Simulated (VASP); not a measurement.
Here is a VASP 6.6.1 calculation.

File INCAR:

```
PREC     = Accurate       # precision mode
ENCUT    = 500            # plane-wave cutoff, eV
EDIFF    = 1E-6           # SCF threshold, eV
ISMEAR   = 0              # smearing method
SIGMA    = 0.2            # smearing width, eV
LREAL    = False          # projectors in reciprocal space
LASPH    = True           # aspherical terms in the spheres
NELM     = 120            # most SCF steps
ALGO     = Normal         # electronic algorithm
ISIF     = 2              # what is computed and relaxed
LWAVE    = False          # write WAVECAR
LCHARG   = False          # write CHGCAR
GGA      = PE             # functional
NBANDS   = 44             # bands
GGA_COMPAT= False
```

The input KPOINTS:

```
Automatic mesh
0
Gamma
  4 4 2
```

File POSCAR:

```
InSb4
1.0
   -3.4514310022      3.4514310022      3.4514310022
    3.4514310022     -3.4514310022      3.4514310022
    6.9028620044      6.9028620044      0.0000000000
In Sb
2 8
Direct
    0.5000000000      0.5000000000      0.5000000000
    0.0000000000      0.0000000000      0.0000000000
    0.2500000000      0.2500000000      0.2500000000
    0.7500000000      0.7500000000      0.7500000000
    0.7500000000      0.7500000000      0.2500000000
    0.2500000000      0.2500000000      0.7500000000
    0.0000000000      0.5000000000      1.0000000000
    0.5000000000      1.0000000000      0.5000000000
    0.5000000000      0.0000000000      0.0000000000
    1.0000000000      0.5000000000      0.5000000000
```

Potentials or basis: VASP PAW PBE potentials, release 64 (In_d, Sb).

The run is started by

```console
$ cat potpaw_PBE.64/In_d/POTCAR potpaw_PBE.64/Sb/POTCAR > POTCAR
$ mpirun -np 1 vasp_std > vasp.out
```

(1) Estimate the band gap on the k mesh.

(2) What does it give for the pressure?

Results:

(1) zero (bands 33 and 34 overlap by 1.98 eV).

(2) -0.1 GPa.

Caveat: spin-orbit coupling is left out, which moves the levels of the heavy elements.

The PBE single point behind this (10 atoms in its input) needed 5.3 min of wall time on one MPI rank of Intel Xeon 8481C. The host was shared with other jobs, which can slow a run.
